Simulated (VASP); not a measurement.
# NaTi2 (P1) in VASP: single point with PBE

Aim: the single point of NaTi2 with PBE.

Program: VASP 6.6.1. These are calculated values, not measurements. Logs are shortened: lines on timing, memory, paths and dates and some standing lists are left out, and cuts for length are marked.

## (1) The cell of the first run

The typed cell holds 3 atoms: a = 5.075 Å, b = 5.231 Å, c = 5.150 Å, α = 55.62°, β = 60.20°, γ = 59.22°.

## (2) Single point, PBE, collinear spin

INCAR reads:

```
ALGO = Normal ; EDIFF = 1E-6
ENCUT = 500 ; GGA = PE
GGA_COMPAT = False ; ISIF = 2
ISMEAR = -1 ; ISPIN = 2
LASPH = True ; LCHARG = False
LMAXMIX = 4 ; LORBIT = 11
LREAL = False ; LWAVE = False
MAGMOM = 0 2 2 ; NBANDS = 26
NELM = 200 ; PREC = Accurate
SIGMA = 0.15
```

KPOINTS reads:

```
Automatic mesh
0
Gamma
  2 2 2
  0.5 0.5 0.5
```

POSCAR reads:

```
NaTi2
1.0
   -3.5456850000      0.0554660000      3.6306550000
   -0.1009590000      3.8085220000      3.5851620000
   -3.4834120000      3.7917430000      0.1177390000
Na Ti
1 2
Direct
    0.3715690000      0.2519470000      0.6224980000
    0.7703140000      0.6314860000      1.0139560000
    0.9805270000      0.8655800000      1.2678960000
```

Potentials or basis: VASP PAW PBE potentials, release 64 (Na_pv, Ti_sv).

Run with:

```sh
$ cat potpaw_PBE.64/Na_pv/POTCAR potpaw_PBE.64/Ti_sv/POTCAR > POTCAR
$ mpirun -np 1 vasp_std > vasp.out
```

OUTCAR:

```text
EDIFF = 1E-6
   ENCUT = 500
   GGA = PE
   ISIF = 2
   ISMEAR = -1
   ISPIN = 2
   LASPH = True
   LORBIT = 11
   LREAL = False
   NELM = 200
   PREC = Accurate

 ion  position               nearest neighbor table
   1  0.372  0.252  0.622-   3 2.84
   2  0.770  0.631  0.014-
   3  0.981  0.866  0.268-   1 2.84

  LATTYP: Found a triclinic cell.
 ALAT       =     5.0944711372
 B/A-ratio  =     1.4810652302
 C/A-ratio  =     0.9508338231
 COS(alpha) =     0.0067374534
 COS(beta)  =     0.4683135775
 COS(gamma) =     0.7330961570

  Lattice vectors:

 A1 = (   3.4447260000,   3.7530560000,  -0.0454930000)
 A2 = (  -0.0386860000,   7.5447990000,   0.0722460000)
 A3 = (   3.3824530000,   0.0167790000,   3.4674230000)

Analysis of symmetry for initial positions (statically):
=====================================================================
 Subroutine PRICEL returns:
 Original cell was already a primitive cell.

 Routine SETGRP: Setting up the symmetry group for a
 triclinic supercell.

 Subroutine GETGRP returns: Found  1 space group operations
 (whereof  1 operations were pure point group operations)
 out of a pool of  2 trial point group operations.

The static configuration has the point symmetry C_1 .

Analysis of symmetry for dynamics (positions and initial velocities):
=====================================================================
 Subroutine PRICEL returns:
 Original cell was already a primitive cell.

 Routine SETGRP: Setting up the symmetry group for a
 triclinic supercell.

 Subroutine GETGRP returns: Found  1 space group operations
 (whereof  1 operations were pure point group operations)
 out of a pool of  2 trial point group operations.

The dynamic configuration has the point symmetry C_1 .

Analysis of structural, dynamic, and magnetic symmetry:
=====================================================================
 Subroutine PRICEL returns:
 Original cell was already a primitive cell.

 Routine SETGRP: Setting up the symmetry group for a
 triclinic supercell.

 Subroutine GETGRP returns: Found  1 space group operations
 (whereof  1 operations were pure point group operations)
 out of a pool of  2 trial point group operations.

The overall configuration has the point symmetry C_1 .

 Subroutine INISYM returns: Found  1 space group operations
 (whereof  1 operations are pure point group operations),
 and found     1 'primitive' translations

----------------------------------------------------------------------------------------

                                     Primitive cell

  volume of cell :      92.6949

  direct lattice vectors                    reciprocal lattice vectors
    -3.545685000  0.055466000  3.630655000    -0.141815786 -0.134599728  0.138991891
    -0.100959000  3.808522000  3.585162000     0.148443753  0.131933910  0.142954079
    -3.483412000  3.791743000  0.117739000    -0.147026142  0.133182156 -0.145619859

  length of vectors
     5.075097470  5.231483452  5.150275392     0.239890704  0.244699762  0.246088026

  position of ions in fractional coordinates (direct lattice)
     0.371569000  0.251947000  0.622498000
     0.770314000  0.631486000  0.013956000
     0.980527000  0.865580000  0.267896000

  ion indices of the primitive-cell ions
   primitive index   ion index
                 1           1
                 2           2
                 3           3

----------------------------------------------------------------------------------------

 KPOINTS: Automatic mesh

Automatic generation of k-mesh.
 Grid dimensions read from file:
 generate k-points for:    2    2    2

 Generating k-lattice:

  Cartesian coordinates                     Fractional coordinates (reciprocal lattice)
    -0.070907893 -0.067299864  0.069495945     0.500000000  0.000000000  0.000000000
     0.074221877  0.065966955  0.071477040     0.000000000  0.500000000 -0.000000000
    -0.073513071  0.066591078 -0.072809929     0.000000000 -0.000000000  0.500000000

  Length of vectors
     0.119945352  0.122349881  0.123044013

  Shift w.r.t. Gamma in fractional coordinates (k-lattice)
     0.500000000  0.500000000  0.500000000

 Subroutine IBZKPT returns following result:
 ===========================================

 Found      4 irreducible k-points:

 Following reciprocal coordinates:
            Coordinates               Weight
  0.250000  0.250000  0.250000      2.000000
 -0.250000  0.250000  0.250000      2.000000
  0.250000 -0.250000  0.250000      2.000000
 -0.250000 -0.250000  0.250000      2.000000
   k-points           NKPTS =      4   k-points in BZ     NKDIM =      4   number of bands    NBANDS=     26
   number of dos      NEDOS =    301   number of ions     NIONS =      3
   total plane-waves  NPLWV =  64000
   dimension x,y,z NGX =    40 NGY =   40 NGZ =   40
   dimension x,y,z NGXF=    80 NGYF=   80 NGZF=   80
   ions per type =               1   2
   NGX,Y,Z   is equivalent  to a cutoff of  13.10, 12.71, 12.91 a.u.
   NGXF,Y,Z  is equivalent  to a cutoff of  26.21, 25.42, 25.82 a.u.
 SYSTEM =  unknown system
   PREC   = accura    normal or accurate (medium, high low for compatibility)
   ISTART =      0    job   : 0-new  1-cont  2-samecut
   ICHARG =      2    charge: 1-file 2-atom 10-const
   ISPIN  =      2    spin polarized calculation?
   LNONCOLLINEAR =      F non collinear calculations
   LSORBIT =      F    spin-orbit coupling
   LASPH  =      T    aspherical Exc in radial PAW
   ENCUT  =  500.0 eV  36.75 Ry    6.06 a.u.   9.25  9.54  9.39*2*pi/ulx,y,z
   NELM   =    200;   NELMIN=  2; NELMDL= -5     # of ELM steps
   EDIFF  = 0.1E-05   stopping-criterion for ELM
   LREAL  =      F    real-space projection
   EDIFFG = 0.1E-04   stopping-criterion for IOM
   NSW    =      0    number of steps for IOM
   IBRION =     -1    ionic relax: 0-MD 1-quasi-New 2-CG
   NFREE  =      0    steps in history (QN), initial steepest desc. (CG)
   ISIF   =      2    stress and relaxation
   ISYM   =      2    0-nonsym 1-usesym 2-fastsym
   POTIM  = 0.5000    time-step for ionic-motion
   TEBEG  =    0.0;   TEEND  =   0.0 temperature during run
   PSTRESS=    0.0 pullay stress
   NELECT =      31.0000    total number of electrons
   NUPDOWN=      -1.0000    fix difference up-down
   EMIN   =  10.00;   EMAX   =-10.00  energy-range for DOS
   EFERMI =   0.00;   METHOD = LEGACY
   ISMEAR =    -1;   SIGMA  =   0.15  broadening in eV -4-tet -1-fermi 0-gaus
   EFERMI_NEDOS =   21; number of points for ismear=-14 and -15
   IALGO  =     38    algorithm
   IMIX   =      4    mixing-type and parameters
     AMIX     =   0.40;   BMIX     =  1.00
     AMIX_MAG =   1.60;   BMIX_MAG =  1.00
  volume/ion in A,a.u.               =      30.90       208.51
  Fermi-wavevector in a.u.,A,eV,Ry     =   1.136345  2.147380 17.568922  1.291279
  Thomas-Fermi vector in A             =   2.273050
   LORBIT       =     11    0 simple, 1 ext, 2 COOP (PROOUT), +10 PAW based schemes
   GGA     = PE    functional components
   LHFCALC =     F    Hartree Fock is set to
   AEXX    =    0.0000 exact exchange contribution
   IVDW    =     0    specifies the selected vdW correction
   LEPSILON=     F    determine dielectric tensor
   LRPA    =     F    only Hartree local field effects (RPA)
 spin polarized calculation
  energy-cutoff  :      500.00
  volume of cell :       92.69
 maximum number of plane-waves:      2360
 NGX is ok and might be reduce to    40

 number of electron      30.9999999 magnetization       4.8542022

 Free energy of the ion-electron system (eV)
  ---------------------------------------------------
  ext. energy  EPLUGINS =         0.00000000
  ---------------------------------------------------
  free energy    TOTEN  =       -12.14711151 eV

  energy without entropy =      -11.81508812  energy(sigma->0) =      -11.98109982

 E-fermi :   2.3763     XC(G=0):  -8.1270

 val. band max:        2.3476426937   @ k =  -0.2500   0.2500   0.2500
 cond. band min:       2.4886711454   @ k =  -0.2500  -0.2500   0.2500
 fundamental gap:      0.1410284517
 Fermi energy:         2.3763498614

 spin component 1

 k-point     1 :       0.2500    0.2500    0.2500
  band No.  band energies     occupation
      1     -55.3914      1.00000
      2     -55.3618      1.00000
      3     -31.7177      1.00000
      4     -31.6963      1.00000
      5     -31.6932      1.00000
      6     -31.6359      1.00000
[... 18 lines left out ...]
     25       6.6299      0.00000
     26       8.0907      0.00000

 k-point     2 :      -0.2500    0.2500    0.2500
  band No.  band energies     occupation
      1     -55.3885      1.00000
      2     -55.3647      1.00000
      3     -31.7239      1.00000
      4     -31.7143      1.00000
      5     -31.6637      1.00000
      6     -31.6462      1.00000
[... 18 lines left out ...]
     25       5.2735      0.00000
     26       7.9398      0.00000

 k-point     3 :       0.2500   -0.2500    0.2500
  band No.  band energies     occupation
      1     -55.3870      1.00000
      2     -55.3661      1.00000
      3     -31.7212      1.00000
      4     -31.7095      1.00000
      5     -31.6831      1.00000
      6     -31.6457      1.00000
[... 18 lines left out ...]
     25       4.8689      0.00000
     26       7.3423      0.00000

 k-point     4 :      -0.2500   -0.2500    0.2500
  band No.  band energies     occupation
      1     -55.3862      1.00000
      2     -55.3669      1.00000
      3     -31.7222      1.00000
      4     -31.7124      1.00000
      5     -31.6804      1.00000
      6     -31.6348      1.00000
[... 18 lines left out ...]
     25       4.8664      0.00000
     26       7.4239      0.00000
 Fermi energy:         2.3763498614

 spin component 2

 k-point     1 :       0.2500    0.2500    0.2500
  band No.  band energies     occupation
      1     -53.8250      1.00000
      2     -53.7933      1.00000
      3     -30.1649      1.00000
      4     -30.1262      1.00000
      5     -30.0952      1.00000
      6     -30.0725      1.00000
[... 18 lines left out ...]
     25       7.7743      0.00000
     26       8.9603      0.00000

 k-point     2 :      -0.2500    0.2500    0.2500
  band No.  band energies     occupation
      1     -53.8225      1.00000
      2     -53.7959      1.00000
      3     -30.1709      1.00000
      4     -30.1271      1.00000
      5     -30.0941      1.00000
      6     -30.0682      1.00000
[... 18 lines left out ...]
     25       6.3657      0.00000
     26       8.6366      0.00000

 k-point     3 :       0.2500   -0.2500    0.2500
  band No.  band energies     occupation
      1     -53.8212      1.00000
      2     -53.7971      1.00000
      3     -30.1590      1.00000
      4     -30.1468      1.00000
      5     -30.0986      1.00000
      6     -30.0717      1.00000
[... 18 lines left out ...]
     25       6.0077      0.00000
     26       8.0906      0.00000

 k-point     4 :      -0.2500   -0.2500    0.2500
  band No.  band energies     occupation
      1     -53.8206      1.00000
      2     -53.7978      1.00000
      3     -30.1589      1.00000
      4     -30.1448      1.00000
      5     -30.1041      1.00000
      6     -30.0576      1.00000
[... 18 lines left out ...]
     25       5.9982      0.00000
     26       8.1445      0.00000

------------------------ aborting loop because EDIFF is reached ----------------------------------------

  FORCE on cell =-STRESS in cart. coord.  units (eV):
  Direction    XX          YY          ZZ          XY          YZ          ZX
  --------------------------------------------------------------------------------------
  -------------------------------------------------------------------------------------
  Total        0.0014843     -0.7363978     -0.6279464      1.4455858     -1.0810514      1.9742574
  in kB        0.0256560    -12.7282060    -10.8536872     24.9861051    -18.6853417     34.1238857
  external PRESSURE =      -7.8520791 kB  Pullay stress =       0.0000000 kB

 VOLUME and BASIS-vectors are now :
 -----------------------------------------------------------------------------
  energy-cutoff  :      500.00
  volume of cell :       92.69
      direct lattice vectors                 reciprocal lattice vectors
    -3.545685000  0.055466000  3.630655000    -0.141815786 -0.134599728  0.138991891
    -0.100959000  3.808522000  3.585162000     0.148443753  0.131933910  0.142954079
    -3.483412000  3.791743000  0.117739000    -0.147026142  0.133182156 -0.145619859

 POSITION                                       TOTAL-FORCE (eV/Angst)
 -----------------------------------------------------------------------------------
     -3.51132      3.34051      2.32560        -0.119603     -0.024059     -0.220938
     -2.84366      2.50067      5.06237        -0.097726     -0.195004     -0.056562
     -4.49722      4.36676      6.69474         0.217329      0.219063      0.277500
 -----------------------------------------------------------------------------------
    total drift:                                0.000025     -0.000056     -0.000579

  FREE ENERGIE OF THE ION-ELECTRON SYSTEM (eV)
  ---------------------------------------------------
  free  energy   TOTEN  =       -12.1471115127 eV

  energy  without entropy=      -11.8150881193  energy(sigma->0) =      -11.98109982

 total charge

# of ion       s       p       d       tot
------------------------------------------
    1        0.156   5.990   0.000   6.146
    2        2.220   6.010   1.883  10.113
    3        2.222   6.011   1.890  10.122
--------------------------------------------------
tot          4.597  18.011   3.772  26.381

 magnetization (x)

# of ion       s       p       d       tot
------------------------------------------
    1       -0.005   0.014   0.000   0.009
    2        0.036   0.045   1.584   1.665
    3        0.036   0.045   1.593   1.674
--------------------------------------------------
tot          0.068   0.103   3.177   3.348
```

Run time: 48 s. Hardware: 1 thread of Intel Xeon 8481C, shared host; peak memory 0.27 GiB.

What came out:

```yaml
Free_energy: -12.1471 eV
Pressure: -0.8 GPa
Largest_force: 0.415 eV/Å
Net_moment: 4.85 μB per cell
Site_moments: Na +0.01; Ti +1.67 μB
Valence_electrons_inside_the_program's_atomic_spheres: Na 6.15; Ti 10.11, 10.12
```

Forces in eV/Å, atoms in the order of the input:
```
Na  -0.120 -0.024 -0.221
Ti  -0.098 -0.195 -0.057
Ti   0.217  0.219  0.278
```

Stress tensor (GPa, compression positive):
```
 0.00  2.50  3.41
 2.50 -1.27 -1.87
 3.41 -1.87 -1.09
```

Levels at points of the mesh, in eV from the Fermi level:
Spin up:
```
           k point  band 16  band 17  band 18  band 19  band 20  band 21
(0.25, 0.25, 0.25)    -0.63    -0.52    -0.47     0.27     0.36     1.18
```
Spin down:
```csv
k point,band 11,band 12,band 13,band 14,band 15,band 16
"(0.25, 0.25, 0.25)",-23.85,-3.11,0.31,0.48,0.56,0.83
```

Caveat: the k points lie up to 0.77 Å⁻¹ apart.
